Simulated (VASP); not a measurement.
A run of VASP 6.6.1 is set up as follows.

The input INCAR:

```
PREC = Accurate
ENCUT = 520
EDIFF = 1E-7
ISMEAR = -1
SIGMA = 0.05
LREAL = False
LASPH = True
NELM = 60
ALGO = Normal
ISIF = 2
LWAVE = False
LCHARG = True
GGA = PS
LELF = True
LVHAR = True
NBANDS = 14
```

Contents of KPOINTS:

```
regular mesh
0
Gamma
  9 9 9
```

POSCAR

```
MgAu
1.0
    3.2590000000      0.0000000000      0.0000000000
    0.0000000000      3.2590000000      0.0000000000
    0.0000000000      0.0000000000      3.2590000000
Mg Au
1 1
Direct
    0.3950000000      0.3950000000      0.3950000000
    0.1050000000      0.1050000000      0.1050000000
```

Potentials or basis: VASP PAW PBE potentials, release 64 (Mg, Au).

Launch:

```bash
$ cat potpaw_PBE.64/Mg/POTCAR potpaw_PBE.64/Au/POTCAR > POTCAR
$ mpirun -np 1 vasp_std > vasp.out
```

Problem. What does it give for the largest force?

Solution. 28.397 eV/Å.

Problem. Estimate the pressure.

Solution. 74.1 GPa.

Forces in eV/Å, atoms in the order of the input:
```
Mg   16.395  16.395  16.395
Au  -16.395 -16.395 -16.395
```

Caveat: the cell differs from its parent crystal (shortest bond scaled by 0.58); the PAW data sets were made with another functional, which shifts forces and pressure a little.

Timing: the PBEsol single point behind this (2 atoms in its input) took 27 s of wall time on one MPI rank of Intel Xeon Platinum 8375C (Ice Lake). The host was shared with other jobs.
